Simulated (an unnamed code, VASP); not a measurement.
## Two plane-wave programs on GaN

```xyz
2
Lattice="-0.0160 2.1276 2.1570 2.1145 0.0050 2.1361 2.1310 2.1232 -0.0116" Properties=species:S:1:pos:R:3 pbc="T T T"
Ga    0.0000    0.0000    0.0000
N     2.1148    2.1279    2.1408
```

Alike in both runs: functional r2SCAN; dispersion D3(BJ); k mesh 8 × 8 × 8; occupations tetrahedron; collinear spin.

```csv
,VASP,unnamed code
version,VASP 6.6.1,unnamed code
potentials or method,"VASP PAW PBE potentials, release 64 (Ga_d, N)",PseudoDojo standard (PBE files)
plane-wave cutoff (eV),520,1143
valence electrons in the cell,18,18
task,single point,electrostatic potential
```

```tsv
	VASP	unnamed code	unnamed code less VASP
gap on the k mesh at the Fermi level (eV)	0.80	0.43	-0.376
least direct gap on the mesh (eV)	2.78	2.29	-0.485
pressure (GPa)	-9.7	-9.2	+0.50
traceless stress, the component that is largest in VASP (GPa)	3.39	3.28	-0.101
net moment per atom (μB)	0.00	0.00	0.000
```

VASP's potentials were made for PBE, not for r2SCAN. One of these differences is far larger than is usual between the two programs; its cause wasn't traced.

Noted on the unnamed code's run: the meta-GGA runs on potentials made for a GGA.

Cost of the runs:

- unnamed code: 271 s of wall time on 1 thread of an Arm Neoverse N1, started by `dft run input.yaml --threads 1 --pin off --max-ram 2560MiB --backend cpu --events-out ev --progress --plain --runs-dir out`.

Each run was timed once on a shared host, so it is rough. A run may also have computed things that aren't shown. The unnamed code was a development build.
